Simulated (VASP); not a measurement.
# GaC18 in VASP: notebook

The runs below take GaC18 through single point, with LDA.

Program: VASP 6.6.1. These are calculated values, not measurements. Logs are shortened: lines on timing, memory, paths and dates and some standing lists are left out, and cuts for length are marked.

## Step 1: The cell of the first run

The cell holds a slab with vacuum, 19 atoms: a = 7.398 Å, b = 7.398 Å, c = 12.000 Å, α = 90.00°, β = 90.00°, γ = 120.00°.

## Step 2: Single point, LDA, collinear spin, zero start

File INCAR:

```
ALGO = Normal
EDIFF = 1E-7
ENCUT = 520
GGA = CA
ISIF = 2
ISMEAR = -1
ISPIN = 2
LASPH = True
LCHARG = False
LORBIT = 11
LREAL = Auto
LWAVE = False
MAGMOM = 0 0 0 0 0 0 0 0 0 0 0 0 0 0 0 0 0 0 0
NBANDS = 62
NELM = 150
PREC = Accurate
SIGMA = 0.05
```

File KPOINTS:

```
k-points
0
Gamma
  2 2 1
```

File POSCAR:

```
GaC18
1.0
    7.3980000000      0.0000000000      0.0000000000
   -3.6990000000      6.4068560000      0.0000000000
    0.0000000000      0.0000000000     12.0000000000
C Ga
18 1
Direct
    0.0042039023      0.0017595214      0.0823625833
    0.2264122132      0.1130744939      0.0822588333
    0.0040941742      0.3342918898      0.0787632500
    0.2275023900      0.4467639042      0.0821831667
    0.0044305410      0.6698383731      0.0822257500
    0.2269596145      0.7805358822      0.0831999167
    0.3374816274      0.0022914515      0.0828165833
    0.5593292897      0.1127910476      0.0819110000
    0.3378028134      0.3350133045      0.0826370000
    0.5594288644      0.4465319651      0.0823814167
    0.3381961448      0.6693095646      0.0832081667
    0.5599561924      0.7798158722      0.0828335833
    0.6704447896      0.0016638426      0.0819175833
    0.8922506562      0.1115405122      0.0810745000
    0.6692149936      0.3345921931      0.0811147500
    0.8919551873      0.4464497095      0.0788694167
    0.6707419154      0.6687457936      0.0822834167
    0.8926869736      0.7801292865      0.0826560833
    0.9918722930      0.4324734316      0.2603023333
```

Potentials or basis: VASP PAW LDA potentials, release 64 (C, Ga_d).

Run with:

```bash
> cat potpaw_LDA.64/C/POTCAR potpaw_LDA.64/Ga_d/POTCAR > POTCAR
> mpirun -np 1 vasp_std > vasp.out
```

OUTCAR:

```text
EDIFF = 1E-7
   ENCUT = 520
   GGA = CA
   ISIF = 2
   ISMEAR = -1
   ISPIN = 2
   LASPH = True
   LORBIT = 11
   LREAL = Auto
   NELM = 150
   PREC = Accurate

 ion  position               nearest neighbor table
   1  0.004  0.002  0.082-  18 1.42  14 1.42   2 1.42
   2  0.226  0.113  0.082-   7 1.42   9 1.42   1 1.42
   3  0.004  0.334  0.079-  14 1.43   4 1.43  16 1.44  19 2.31
   4  0.228  0.447  0.082-   9 1.42  11 1.43   3 1.43
   5  0.004  0.670  0.082-  18 1.42   6 1.43  16 1.43
   6  0.227  0.781  0.083-   7 1.42  11 1.43   5 1.43
   7  0.337  0.002  0.083-   6 1.42   8 1.42   2 1.42
   8  0.559  0.113  0.082-  15 1.42   7 1.42  13 1.42
   9  0.338  0.335  0.083-  10 1.42   2 1.42   4 1.42
  10  0.559  0.447  0.082-   9 1.42  15 1.42  17 1.42
  11  0.338  0.669  0.083-  12 1.42   6 1.43   4 1.43
  12  0.560  0.780  0.083-  11 1.42  13 1.42  17 1.42
  13  0.670  0.002  0.082-  14 1.42  12 1.42   8 1.42
  14  0.892  0.112  0.081-   1 1.42  13 1.42   3 1.43
  15  0.669  0.335  0.081-  10 1.42   8 1.42  16 1.43
  16  0.892  0.446  0.079-  15 1.43   5 1.43   3 1.44  19 2.32
  17  0.671  0.669  0.082-  12 1.42  18 1.42  10 1.42
  18  0.893  0.780  0.083-   1 1.42  17 1.42   5 1.42
  19  0.992  0.432  0.260-   3 2.31  16 2.32

  LATTYP: Found a hexagonal cell.
 ALAT       =     7.3980000000
 C/A-ratio  =     1.6220600162

  Lattice vectors:

 A1 = (   7.3980000000,   0.0000000000,   0.0000000000)
 A2 = (  -3.6990000000,   6.4068560000,   0.0000000000)
 A3 = (   0.0000000000,   0.0000000000,  12.0000000000)

Analysis of symmetry for initial positions (statically):
=====================================================================
 Subroutine PRICEL returns:
 Original cell was already a primitive cell.

 Routine SETGRP: Setting up the symmetry group for a
 hexagonal supercell.

 Subroutine GETGRP returns: Found  1 space group operations
 (whereof  1 operations were pure point group operations)
 out of a pool of 24 trial point group operations.

The static configuration has the point symmetry C_1 .

Analysis of symmetry for dynamics (positions and initial velocities):
=====================================================================
 Subroutine PRICEL returns:
 Original cell was already a primitive cell.

 Routine SETGRP: Setting up the symmetry group for a
 hexagonal supercell.

 Subroutine GETGRP returns: Found  1 space group operations
 (whereof  1 operations were pure point group operations)
 out of a pool of 24 trial point group operations.

The dynamic configuration has the point symmetry C_1 .

Analysis of structural, dynamic, and magnetic symmetry:
=====================================================================
 Subroutine PRICEL returns:
 Original cell was already a primitive cell.

 Routine SETGRP: Setting up the symmetry group for a
 hexagonal supercell.

 Subroutine GETGRP returns: Found  1 space group operations
 (whereof  1 operations were pure point group operations)
 out of a pool of 24 trial point group operations.

The overall configuration has the point symmetry C_1 .

 Subroutine INISYM returns: Found  1 space group operations
 (whereof  1 operations are pure point group operations),
 and found     1 'primitive' translations

----------------------------------------------------------------------------------------

                                     Primitive cell

  volume of cell :     568.7750

  direct lattice vectors                    reciprocal lattice vectors
     7.398000000  0.000000000  0.000000000     0.135171668  0.078041398  0.000000000
    -3.699000000  6.406856000  0.000000000     0.000000000  0.156082796  0.000000000
     0.000000000  0.000000000 12.000000000     0.000000000  0.000000000  0.083333333
[... 74 lines left out ...]
            Coordinates               Weight
  0.000000  0.000000  0.000000      1.000000
  0.500000  0.000000  0.000000      1.000000
  0.000000  0.500000  0.000000      1.000000
  0.500000  0.500000  0.000000      1.000000
   k-points           NKPTS =      4   k-points in BZ     NKDIM =      4   number of bands    NBANDS=     62
   number of dos      NEDOS =    301   number of ions     NIONS =     19
   total plane-waves  NPLWV = 282240
   dimension x,y,z NGX =    56 NGY =   56 NGZ =   90
   dimension x,y,z NGXF=   112 NGYF=  112 NGZF=  180
   ions per type =              18   1
   NGX,Y,Z   is equivalent  to a cutoff of  12.58, 12.58, 12.47 a.u.
   NGXF,Y,Z  is equivalent  to a cutoff of  25.17, 25.17, 24.94 a.u.
 SYSTEM =  unknown system
   PREC   = accura    normal or accurate (medium, high low for compatibility)
   ISTART =      0    job   : 0-new  1-cont  2-samecut
   ICHARG =      2    charge: 1-file 2-atom 10-const
   ISPIN  =      2    spin polarized calculation?
   LNONCOLLINEAR =      F non collinear calculations
   LSORBIT =      F    spin-orbit coupling
   LASPH  =      T    aspherical Exc in radial PAW
   ENCUT  =  520.0 eV  38.22 Ry    6.18 a.u.  13.76 13.76 22.31*2*pi/ulx,y,z
   NELM   =    150;   NELMIN=  2; NELMDL= -5     # of ELM steps
   EDIFF  = 0.1E-06   stopping-criterion for ELM
   LREAL  =      T    real-space projection
   EDIFFG = 0.1E-05   stopping-criterion for IOM
   NSW    =      0    number of steps for IOM
   IBRION =     -1    ionic relax: 0-MD 1-quasi-New 2-CG
   NFREE  =      0    steps in history (QN), initial steepest desc. (CG)
   ISIF   =      2    stress and relaxation
   ISYM   =      2    0-nonsym 1-usesym 2-fastsym
   POTIM  = 0.5000    time-step for ionic-motion
   TEBEG  =    0.0;   TEEND  =   0.0 temperature during run
   PSTRESS=    0.0 pullay stress
   NELECT =      85.0000    total number of electrons
   NUPDOWN=      -1.0000    fix difference up-down
   EMIN   =  10.00;   EMAX   =-10.00  energy-range for DOS
   EFERMI =   0.00;   METHOD = LEGACY
   ISMEAR =    -1;   SIGMA  =   0.05  broadening in eV -4-tet -1-fermi 0-gaus
   EFERMI_NEDOS =   21; number of points for ismear=-14 and -15
   IALGO  =     38    algorithm
   IMIX   =      4    mixing-type and parameters
     AMIX     =   0.40;   BMIX     =  1.00
     AMIX_MAG =   1.60;   BMIX_MAG =  1.00
  volume/ion in A,a.u.               =      29.94       202.01
  Fermi-wavevector in a.u.,A,eV,Ry     =   0.868762  1.641723 10.268969  0.754748
  Thomas-Fermi vector in A             =   1.987487
   LORBIT       =     11    0 simple, 1 ext, 2 COOP (PROOUT), +10 PAW based schemes
   GGA     = CA    functional components
   LHFCALC =     F    Hartree Fock is set to
   AEXX    =    0.0000 exact exchange contribution
   IVDW    =     0    specifies the selected vdW correction
   LEPSILON=     F    determine dielectric tensor
   LRPA    =     F    only Hartree local field effects (RPA)
 spin polarized calculation
  energy-cutoff  :      520.00
  volume of cell :      568.78
 maximum number of plane-waves:     15363
 NGX is ok and might be reduce to    56

 number of electron      85.0000001 magnetization      -0.0000000

 number of electron      85.0000001 magnetization       0.0000000

 Free energy of the ion-electron system (eV)
  ---------------------------------------------------
  ext. energy  EPLUGINS =         0.00000000
  ---------------------------------------------------
  free energy    TOTEN  =      -183.27208734 eV

  energy without entropy =     -183.27202329  energy(sigma->0) =     -183.27205532

 E-fermi :  -0.8694     XC(G=0):  -4.2239

 val. band max:       -1.3532255492   @ k =   0.0000   0.0000   0.0000
 cond. band min:      -0.3846600040   @ k =   0.0000   0.5000   0.0000
 fundamental gap:      0.9685655452
 Fermi energy:        -0.8693527993

 spin component 1

 k-point     1 :       0.0000    0.0000    0.0000
  band No.  band energies     occupation
      1     -20.6750      1.00000
      2     -18.4167      1.00000
      3     -18.1448      1.00000
      4     -18.0968      1.00000
      5     -17.9767      1.00000
      6     -17.9503      1.00000
[... 217 lines left out ...]
     53       3.8246      0.00000
     54       3.9210      0.00000
 Fermi energy:        -0.8693527993

 spin component 2

 k-point     1 :       0.0000    0.0000    0.0000
  band No.  band energies     occupation
      1     -20.6750      1.00000
      2     -18.4167      1.00000
      3     -18.1448      1.00000
      4     -18.0968      1.00000
      5     -17.9767      1.00000
      6     -17.9503      1.00000
[... 217 lines left out ...]
     53       3.8246      0.00000
     54       3.9210      0.00000
 [bands above 54 left out]

------------------------ aborting loop because EDIFF is reached ----------------------------------------

  FORCE on cell =-STRESS in cart. coord.  units (eV):
  Direction    XX          YY          ZZ          XY          YZ          ZX
  --------------------------------------------------------------------------------------
  -------------------------------------------------------------------------------------
  Total       -5.5743018     -5.4865810     -0.0758831      0.0616303      0.3350754      0.1839695
  in kB      -15.7022008    -15.4551009     -0.2137543      0.1736057      0.9438708      0.5182219
  external PRESSURE =     -10.4570186 kB  Pullay stress =       0.0000000 kB

 VOLUME and BASIS-vectors are now :
 -----------------------------------------------------------------------------
  energy-cutoff  :      520.00
  volume of cell :      568.78
      direct lattice vectors                 reciprocal lattice vectors
     7.398000000  0.000000000  0.000000000     0.135171668  0.078041398  0.000000000
    -3.699000000  6.406856000  0.000000000     0.000000000  0.156082796  0.000000000
     0.000000000  0.000000000 12.000000000     0.000000000  0.000000000  0.083333333

 POSITION                                       TOTAL-FORCE (eV/Angst)
 -----------------------------------------------------------------------------------
      0.02459      0.01127      0.98835        -0.012917     -0.012932     -0.002226
      1.25674      0.72445      0.98711        -0.003641     -0.005911      0.003290
     -1.20626      2.14176      0.94516        -0.000104     -0.019215     -0.023276
      0.03048      2.86235      0.98620         0.002074     -0.011834      0.011101
     -2.44495      4.29156      0.98671        -0.007088     -0.008339      0.004997
     -1.20816      5.00078      0.99840        -0.001199     -0.003195      0.000219
[... 11 lines left out ...]
      3.71840      4.99818      0.99187        -0.013741     -0.004913     -0.001892
      5.73815      2.77080      3.12363         0.087082      0.156592      0.032543
 -----------------------------------------------------------------------------------
    total drift:                                0.018891      0.002069      0.031977

  FREE ENERGIE OF THE ION-ELECTRON SYSTEM (eV)
  ---------------------------------------------------
  free  energy   TOTEN  =      -183.2720873432 eV

  energy  without entropy=     -183.2720232871  energy(sigma->0) =     -183.27205532

 total charge

# of ion       s       p       d       tot
------------------------------------------
    1        0.852   1.802   0.000   2.653
    2        0.852   1.795   0.000   2.647
    3        0.851   1.796   0.000   2.647
    4        0.851   1.791   0.000   2.643
    5        0.851   1.792   0.000   2.643
    6        0.851   1.796   0.000   2.647
[... 11 lines left out ...]
   18        0.851   1.802   0.000   2.654
   19        1.222   0.272   9.953  11.448
--------------------------------------------------
tot         16.550  32.639   9.953  59.141

 magnetization (x)

# of ion       s       p       d       tot
------------------------------------------
    1       -0.000  -0.000   0.000  -0.000
    2        0.000  -0.000   0.000  -0.000
    3       -0.000   0.000   0.000   0.000
    4       -0.000  -0.000   0.000  -0.000
    5        0.000  -0.000   0.000  -0.000
    6        0.000   0.000   0.000   0.000
[... 11 lines left out ...]
   18       -0.000  -0.000   0.000  -0.000
   19       -0.000  -0.000  -0.000  -0.000
--------------------------------------------------
tot         -0.000  -0.000  -0.000  -0.000
```

Run time: 7.9 min. Hardware: 1 thread of Intel Xeon Platinum 8488C (Sapphire Rapids), shared host; peak memory 0.59 GiB.

What came out:

* Free energy: -183.2721 eV
* Largest force: 0.182 eV/Å
* Net moment: 0.00 μB per cell
* Valence electrons inside the program's atomic spheres: C 2.65, 2.64 (each value once); Ga 11.45

Forces on the atoms (eV/Å):
```
C   -0.013 -0.013 -0.002
C   -0.004 -0.006  0.003
C    0.000 -0.019 -0.023
C    0.002 -0.012  0.011
C   -0.007 -0.008  0.005
C   -0.001 -0.003  0.000
C   -0.002 -0.009  0.003
C   -0.004 -0.011 -0.001
C   -0.003 -0.004 -0.002
C   -0.009 -0.007 -0.001
C    0.008 -0.004 -0.001
C    0.001 -0.008  0.003
C   -0.006 -0.017 -0.005
C   -0.009 -0.012 -0.003
C   -0.005 -0.008 -0.004
C   -0.006 -0.011 -0.015
C   -0.015  0.001  0.001
C   -0.014 -0.005 -0.002
Ga   0.087  0.157  0.033
```

Caveat: the k points lie up to 0.49 Å⁻¹ apart; there is no dipole correction, which matters where the two faces differ; no moment was typed at the start, so none could form.

(Continued in part 2 of 2.)
